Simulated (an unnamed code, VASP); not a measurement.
One calculation of Li2O, two programs

File INCAR:

```
SYSTEM = Li2O
  ALGO = Normal
  EDIFF = 1E-6
  ENCUT = 750
  GGA = PS
  GGA_COMPAT = .False.
  ISIF = 2
  ISMEAR = -1
  LASPH = .True.
  LCHARG = .False.
  LREAL = .False.
  LWAVE = .False.
  NBANDS = 13
  NELM = 120
  PREC = Accurate
  SIGMA = 0.05
```

The input KPOINTS:

```
k-points
0
Gamma
  10 10 10
  0 0 0
```

The input POSCAR:

```
Li2O
1.0
    0.0000000000      2.3268543819      2.3268543819
    2.3268543819      0.0000000000      2.3268543819
    2.3268543819      2.3268543819      0.0000000000
O Li
1 2
Direct
    0.0000000000      0.0000000000      0.0000000000
    0.2500000000      0.2500000000      0.2500000000
    0.7500000000      0.7500000000      0.7500000000
```

input.yaml

```yaml
crystal:
  lattice:
    - [0.0, 2.3268543819, 2.3268543819]
    - [2.3268543819, 0.0, 2.3268543819]
    - [2.3268543819, 2.3268543819, 0.0]
  atoms:
    - { symbol: O, position: [0.0, 0.0, 0.0] }
    - { symbol: Li, position: [0.25, 0.25, 0.25] }
    - { symbol: Li, position: [0.75, 0.75, 0.75] }
hamiltonian:
  xc: pbesol
  pseudopotentials: { kind: paw }
kpoints:
  mp_grid: { grid: [10, 10, 10] }
scf:
  occupations: { method: fermi_dirac, width: 0.05 }
output:
  forces: true
  stress: true
  eigenvalues: true
```

Alike in both runs: task single point; functional PBEsol; k mesh 10 × 10 × 10; occupations fermi-dirac, width 0.05 eV; no spin polarisation.

|  | VASP | unnamed code |
| --- | --- | --- |
| version | VASP 6.6.1 | unnamed code |
| potentials or method | VASP PAW PBE potentials, release 64 (O, Li_sv) | unnamed-code PAW |
| plane-wave cutoff (eV) | 750 | 420 |
| valence electrons in the cell | 12 | 12 |

The unnamed code gave:

- gap on the k mesh at the Fermi level (eV): 4.79
- least direct gap on the mesh (eV): 5.00
- pressure (GPa): -3.6

**Question.** Which values does VASP return?

**Answer.** gap on the k mesh at the Fermi level (eV): 4.78; least direct gap on the mesh (eV): 5.00; pressure (GPa): -3.6.

VASP's potentials were made for PBE, not for PBEsol. The functional is the same, so the differences come from potentials, cutoffs and numerics.

Time and hardware:

- unnamed code: 0.49 s of wall time on 2 threads of an Arm Neoverse V2, started by `dft run input.yaml --threads 2 --pin off --max-ram 5632MiB --backend cpu --events-out ev --progress --plain --runs-dir out`.

Each time is that of a single run on a shared host, so it is rough. A run may also have computed things that aren't shown. The unnamed code was a development build.
